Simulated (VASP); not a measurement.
# BN (P6_3mc) in VASP: single point with r2SCAN

Aim: the single point of BN with r2SCAN.

Program: VASP 6.6.1. These are calculated values, not measurements. Logs are shortened: lines on timing, memory, paths and dates and some standing lists are left out, and cuts for length are marked.

### Step 1. The cell of the first run

The structure is hexagonal, space group P6_3mc (No. 186). The conventional cell has a = 2.541 Å, b = 2.541 Å, c = 4.203 Å, α = 90.00°, β = 90.00°, γ = 120.00°. Within 2.1 Å of B (site symmetry 3m) lie 4 N at 1.56 to 1.57 Å. N (site symmetry 3m) has 4 B at 1.56 to 1.57 Å within 2.1 Å.

### Step 2. Single point, r2SCAN

Input file POSCAR:

```
BN
1.0
    2.5405666211      0.0000000000      0.0000000000
   -1.2702833105      2.2001952339      0.0000000000
    0.0000000000      0.0000000000      4.2026461129
B N
2 2
Direct
    0.3333333333      0.6666666667     -0.0002367517
    0.6666666667      0.3333333333      0.4997632483
    0.3333333333      0.6666666667      0.3742367517
    0.6666666667      0.3333333333      0.8742367517
```

Input file INCAR.step1:

```
SYSTEM = BN
  PREC = Accurate
  ENCUT = 660
  ISMEAR = 0
  SIGMA = 0.02
  LREAL = .False.
  LASPH = .True.
  NELM = 120
  NBANDS = 16
  GGA = PE
  ALGO = Normal
  EDIFF = 1E-5
  LWAVE = .True.
  LCHARG = .False.
  GGA_COMPAT = .False.
```

Input file INCAR.step2:

```
SYSTEM = BN
  PREC = Accurate
  ENCUT = 660
  EDIFF = 1E-6
  ISMEAR = 0
  SIGMA = 0.02
  LREAL = .False.
  LASPH = .True.
  NELM = 120
  ALGO = Normal
  ISIF = 2
  LWAVE = .False.
  LCHARG = .True.
  METAGGA = R2SCAN
  LMIXTAU = .True.
  LELF = .True.
  LVHAR = .True.
  NBANDS = 16
  ISTART = 1
  GGA_COMPAT = .False.
```

Input file KPOINTS:

```
Automatic mesh
0
Gamma
  12 12 6
  0 0 0
```

Potentials or basis: VASP PAW PBE potentials, release 64 (B, N).

Started as:

```sh
$ cat potpaw_PBE.64/B/POTCAR potpaw_PBE.64/N/POTCAR > POTCAR
$ cp INCAR.step1 INCAR
$ mpirun -np 1 vasp_std > vasp.out
$ cp INCAR.step2 INCAR
$ mpirun -np 1 vasp_std > vasp.out
```

OUTCAR:

```text
SYSTEM = BN
   PREC = Accurate
   ENCUT = 660
   EDIFF = 1E-6
   ISMEAR = 0
   LREAL = .False.
   LASPH = .True.
   NELM = 120
   ISIF = 2
   METAGGA = R2SCAN
   ISTART = 1

 ion  position               nearest neighbor table
   1  0.333  0.667  1.000-   4 1.56   4 1.56   4 1.56   3 1.57
   2  0.667  0.333  0.500-   3 1.56   3 1.56   3 1.56   4 1.57
   3  0.333  0.667  0.374-   2 1.56   2 1.56   2 1.56   1 1.57
   4  0.667  0.333  0.874-   1 1.56   1 1.56   1 1.56   2 1.57

  LATTYP: Found a hexagonal cell.
 ALAT       =     2.5405666211
 C/A-ratio  =     1.6542160627

  Lattice vectors:

 A1 = (   2.5405666211,   0.0000000000,   0.0000000000)
 A2 = (  -1.2702833105,   2.2001952339,   0.0000000000)
 A3 = (   0.0000000000,   0.0000000000,   4.2026461129)

Analysis of symmetry for initial positions (statically):
=====================================================================
 Subroutine PRICEL returns:
 Original cell was already a primitive cell.

 Routine SETGRP: Setting up the symmetry group for a
 hexagonal supercell.

 Subroutine GETGRP returns: Found 12 space group operations
 (whereof  6 operations were pure point group operations)
 out of a pool of 24 trial point group operations.

The static configuration has the point symmetry C_3v.
 The point group associated with its full space group is C_6v.

Analysis of symmetry for dynamics (positions and initial velocities):
=====================================================================
 Subroutine PRICEL returns:
 Original cell was already a primitive cell.

 Routine SETGRP: Setting up the symmetry group for a
 hexagonal supercell.

 Subroutine GETGRP returns: Found 12 space group operations
 (whereof  6 operations were pure point group operations)
 out of a pool of 24 trial point group operations.

The dynamic configuration has the point symmetry C_3v.
 The point group associated with its full space group is C_6v.

 Subroutine INISYM returns: Found 12 space group operations
 (whereof  6 operations are pure point group operations),
 and found     1 'primitive' translations

----------------------------------------------------------------------------------------

                                     Primitive cell

  volume of cell :      23.4917

  direct lattice vectors                    reciprocal lattice vectors
     2.540566621  0.000000000  0.000000000     0.393612981  0.227252560  0.000000000
    -1.270283310  2.200195234  0.000000000     0.000000000  0.454505121  0.000000000
     0.000000000  0.000000000  4.202646113     0.000000000  0.000000000  0.237945326

  length of vectors
     2.540566621  2.540566621  4.202646113     0.454505121  0.454505121  0.237945326

  position of ions in fractional coordinates (direct lattice)
     0.333333333  0.666666667  0.999763248
     0.666666667  0.333333333  0.499763248
     0.333333333  0.666666667  0.374236752
     0.666666667  0.333333333  0.874236752

  ion indices of the primitive-cell ions
   primitive index   ion index
                 1           1
                 2           2
                 3           3
                 4           4

----------------------------------------------------------------------------------------

 KPOINTS: Automatic mesh

Automatic generation of k-mesh.
 Grid dimensions read from file:
 generate k-points for:   12   12    6

 Generating k-lattice:

  Cartesian coordinates                     Fractional coordinates (reciprocal lattice)
     0.032801082  0.018937713  0.000000000     0.083333333  0.000000000  0.000000000
     0.000000000  0.037875427  0.000000000     0.000000000  0.083333333  0.000000000
     0.000000000  0.000000000  0.039657554     0.000000000  0.000000000  0.166666667

  Length of vectors
     0.037875427  0.037875427  0.039657554

  Shift w.r.t. Gamma in fractional coordinates (k-lattice)
     0.000000000  0.000000000  0.000000000

 Subroutine IBZKPT returns following result:
 ===========================================

 Found     76 irreducible k-points:

 Following reciprocal coordinates:
            Coordinates               Weight
  0.000000  0.000000  0.000000      1.000000
  0.083333  0.000000  0.000000      6.000000
  0.166667  0.000000  0.000000      6.000000
  0.250000  0.000000  0.000000      6.000000
  0.333333 -0.000000  0.000000      6.000000
  0.416667  0.000000  0.000000      6.000000
[... 16 lines left out ...]
  0.250000  0.000000  0.166667     12.000000
  0.333333 -0.000000  0.166667     12.000000
 [... further k-points ...]
   k-points           NKPTS =     76   k-points in BZ     NKDIM =     76   number of bands    NBANDS=     16
   number of dos      NEDOS =    301   number of ions     NIONS =      4
   total plane-waves  NPLWV =  20736
   dimension x,y,z NGX =    24 NGY =   24 NGZ =   36
   dimension x,y,z NGXF=    48 NGYF=   48 NGZF=   72
   ions per type =               2   2
   NGX,Y,Z   is equivalent  to a cutoff of  15.70, 15.70, 14.24 a.u.
   NGXF,Y,Z  is equivalent  to a cutoff of  31.41, 31.41, 28.48 a.u.
 SYSTEM =  BN
   PREC   = accura    normal or accurate (medium, high low for compatibility)
   ISTART =      1    job   : 0-new  1-cont  2-samecut
   ICHARG =      0    charge: 1-file 2-atom 10-const
   ISPIN  =      1    spin polarized calculation?
   LNONCOLLINEAR =      F non collinear calculations
   LSORBIT =      F    spin-orbit coupling
   LASPH  =      T    aspherical Exc in radial PAW
   ENCUT  =  660.0 eV  48.51 Ry    6.96 a.u.   5.32  5.32  8.80*2*pi/ulx,y,z
   NELM   =    120;   NELMIN=  2; NELMDL=  0     # of ELM steps
   EDIFF  = 0.1E-05   stopping-criterion for ELM
   LREAL  =      F    real-space projection
   EDIFFG = 0.1E-04   stopping-criterion for IOM
   NSW    =      0    number of steps for IOM
   IBRION =     -1    ionic relax: 0-MD 1-quasi-New 2-CG
   NFREE  =      0    steps in history (QN), initial steepest desc. (CG)
   ISIF   =      2    stress and relaxation
   ISYM   =      2    0-nonsym 1-usesym 2-fastsym
   POTIM  = 0.5000    time-step for ionic-motion
   TEBEG  =    0.0;   TEEND  =   0.0 temperature during run
   PSTRESS=    0.0 pullay stress
   NELECT =      16.0000    total number of electrons
   NUPDOWN=      -1.0000    fix difference up-down
   EMIN   =  10.00;   EMAX   =-10.00  energy-range for DOS
   EFERMI =   0.00;   METHOD = LEGACY
   ISMEAR =     0;   SIGMA  =   0.02  broadening in eV -4-tet -1-fermi 0-gaus
   EFERMI_NEDOS =   21; number of points for ismear=-14 and -15
   IALGO  =     38    algorithm
   IMIX   =      4    mixing-type and parameters
     AMIX     =   0.40;   BMIX     =  1.00
     AMIX_MAG =   1.60;   BMIX_MAG =  1.00
  volume/ion in A,a.u.               =       5.87        39.63
  Fermi-wavevector in a.u.,A,eV,Ry     =   1.440378  2.721921 28.227872  2.074690
  Thomas-Fermi vector in A             =   2.559129
   LORBIT       =      0    0 simple, 1 ext, 2 COOP (PROOUT), +10 PAW based schemes
   METAGGA = R2SCAN    functional components
   LHFCALC =     F    Hartree Fock is set to
   AEXX    =    0.0000 exact exchange contribution
   IVDW    =     0    specifies the selected vdW correction
   LEPSILON=     F    determine dielectric tensor
   LRPA    =     F    only Hartree local field effects (RPA)
 non-spin polarized calculation
 Gauss-broadening in eV      SIGMA  =   0.02
  energy-cutoff  :      660.00
  volume of cell :       23.49
 maximum number of plane-waves:       922
 NGX is ok and might be reduce to    24

 number of electron      16.0000001 magnetization

 Free energy of the ion-electron system (eV)
  ---------------------------------------------------
  ext. energy  EPLUGINS =         0.00000000
  ---------------------------------------------------
  free energy    TOTEN  =       -38.27127686 eV

  energy without entropy =      -38.27127686  energy(sigma->0) =      -38.27127686

 E-fermi :   7.6822     XC(G=0): -13.6658

 val. band max:        7.4774852983   @ k =   0.0000   0.0000   0.0000
 cond. band min:      13.1821605565   @ k =   0.3333   0.3333   0.0000
 fundamental gap:      5.7046752582
 Fermi energy:         7.6822347774

 k-point     1 :       0.0000    0.0000    0.0000
  band No.  band energies     occupation
      1     -14.0636      2.00000
      2      -9.8062      2.00000
      3      -3.8958      2.00000
      4       5.2579      2.00000
      5       5.2579      2.00000
      6       7.1964      2.00000
[... 8 lines left out ...]
     15      20.2740      0.00000
     16      24.9712      0.00000

 k-point     2 :       0.0833    0.0000    0.0000
  band No.  band energies     occupation
      1     -13.9064      2.00000
      2      -9.6861      2.00000
      3      -3.7398      2.00000
      4       4.5312      2.00000
      5       4.9625      2.00000
      6       6.8706      2.00000
[... 8 lines left out ...]
     15      20.7491      0.00000
     16      24.6946      0.00000

 k-point     3 :       0.1667    0.0000    0.0000
  band No.  band energies     occupation
      1     -13.4402      2.00000
      2      -9.3427      2.00000
      3      -3.2777      2.00000
      4       2.7865      2.00000
      5       4.2684      2.00000
      6       5.3788      2.00000
[... 8 lines left out ...]
     15      21.9889      0.00000
     16      23.8842      0.00000

 k-point     4 :       0.2500    0.0000    0.0000
  band No.  band energies     occupation
      1     -12.6839      2.00000
      2      -8.8426      2.00000
      3      -2.5319      2.00000
      4       0.7256      2.00000
      5       3.4906      2.00000
      6       3.5147      2.00000
[... 8 lines left out ...]
     15      23.6008      0.00000
     16      24.0445      0.00000
[... 324 lines left out ...]
 k-point    22 :       0.1667    0.0000    0.1667
  band No.  band energies     occupation
      1     -13.2706      2.00000
      2      -9.8691      2.00000
      3      -2.4744      2.00000
      4       2.9392      2.00000
      5       4.4063      2.00000
      6       4.9161      2.00000
[... 8 lines left out ...]
     15      21.6493      0.00000
     16      23.9138      0.00000

 k-point    23 :       0.2500    0.0000    0.1667
  band No.  band energies     occupation
      1     -12.5199      2.00000
      2      -9.3097      2.00000
      3      -1.8827      2.00000
      4       0.9584      2.00000
      5       3.0619      2.00000
      6       3.6363      2.00000
[... 8 lines left out ...]
     15      23.2364      0.00000
     16      24.1432      0.00000

 k-point    24 :       0.3333   -0.0000    0.1667
  band No.  band energies     occupation
      1     -11.5309      2.00000
      2      -8.7137      2.00000
      3      -1.7374      2.00000
      4      -0.2174      2.00000
      5       1.1952      2.00000
      6       2.9860      2.00000
[... 8 lines left out ...]
     15      24.7497      0.00000
     16      25.0363      0.00000

 [... further k-points ...]

------------------------ aborting loop because EDIFF is reached ----------------------------------------

  FORCE on cell =-STRESS in cart. coord.  units (eV):
  Direction    XX          YY          ZZ          XY          YZ          ZX
  --------------------------------------------------------------------------------------
  -------------------------------------------------------------------------------------
  Total        0.4039908      0.4039908      0.3896365      0.0000000      0.0000000     -0.0000000
  in kB       27.5529070     27.5529070     26.5739146      0.0000000      0.0000000     -0.0000000
  external PRESSURE =      27.2265762 kB  Pullay stress =       0.0000000 kB

 VOLUME and BASIS-vectors are now :
 -----------------------------------------------------------------------------
  energy-cutoff  :      660.00
  volume of cell :       23.49
      direct lattice vectors                 reciprocal lattice vectors
     2.540566621  0.000000000  0.000000000     0.393612981  0.227252560  0.000000000
    -1.270283310  2.200195234  0.000000000     0.000000000  0.454505121  0.000000000
     0.000000000  0.000000000  4.202646113     0.000000000  0.000000000  0.237945326

 POSITION                                       TOTAL-FORCE (eV/Angst)
 -----------------------------------------------------------------------------------
     -0.00000      1.46680      4.20165        -0.000000     -0.000000     -0.006336
      1.27028      0.73340      2.10033         0.000000      0.000000     -0.006336
     -0.00000      1.46680      1.57278         0.000000     -0.000000      0.006336
      1.27028      0.73340      3.67411        -0.000000      0.000000      0.006336
 -----------------------------------------------------------------------------------
    total drift:                               -0.000000      0.000000      0.000589

  FREE ENERGIE OF THE ION-ELECTRON SYSTEM (eV)
  ---------------------------------------------------
  free  energy   TOTEN  =       -38.2712768584 eV

  energy  without entropy=      -38.2712768584  energy(sigma->0) =      -38.27127686
```

Run time: 79 s. Hardware: 1 thread of Intel Xeon 8481C, shared host; peak memory 0.18 GiB.

Results:

* Free energy: -38.2713 eV
* Pressure: 2.7 GPa
* Largest force: 0.006 eV/Å
* Band gap on the k mesh: 5.70 eV (least direct gap 9.00 eV)

Forces in eV/Å, atoms in the order of the input:
```
B    0.000  0.000 -0.006
B    0.000  0.000 -0.006
N    0.000  0.000  0.006
N    0.000  0.000  0.006
```

Stress tensor (GPa, compression positive):
```
2.76 0.00 0.00
0.00 2.76 0.00
0.00 0.00 2.66
```

Caveat: the PAW data sets were made with another functional, which shifts forces and pressure a little.
